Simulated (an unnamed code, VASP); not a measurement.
Te2Mo: VASP beside the unnamed code

```xyz
3
Lattice="3.4350 0.0000 0.0000 -1.7175 2.9748 0.0000 0.0000 0.0000 32.0000" Properties=species:S:1:pos:R:3 pbc="T T T"
Mo    0.0000    0.0000   16.0000
Te    0.0000    1.9832   17.8640
Te    0.0000    1.9832   14.1360
```

Alike in both runs: task single point; functional PBE; dispersion D3(BJ); k mesh 9 × 9 × 1; occupations gaussian, width 0.02 eV; no spin polarisation.

|  | VASP | unnamed code |
| --- | --- | --- |
| version | VASP 6.6.1 | unnamed code |
| potentials or method | VASP PAW PBE potentials, release 64 (Mo_sv, Te), cutoff 400 eV | scalar-relativistic, plane waves, PAW |
| valence electrons in the cell | 26 | 46 |

|  | VASP | unnamed code | unnamed code less VASP |
| --- | --- | --- | --- |
| gap on the k mesh at the Fermi level (eV) | 1.18 | 1.18 | -0.004 |
| least direct gap on the mesh (eV) | 1.38 | 1.38 | 0.000 |
| rms of the force components (eV/Å) | 0.121 | 0.127 | +0.0062 |

Atom by atom the forces differ by 0.006 eV/Å (rms over components). VASP's potentials hold 26 valence electrons a cell and the unnamed code's 46, so a difference there can come from the potentials and not from the codes.

Neither program's run includes spin-orbit coupling.

Cost of the runs:

- unnamed code: 9.7 s of wall time on 1 thread of an Arm Neoverse V2, started by `dft run input.yaml --threads 1 --pin off --max-ram 3072MiB --backend cpu --events-out ev --progress --plain --runs-dir out`.

Each time is that of a single run on a shared host, so it is rough. A time includes anything else that the run computed. The unnamed code was a development build. These times show the scale of the cost.
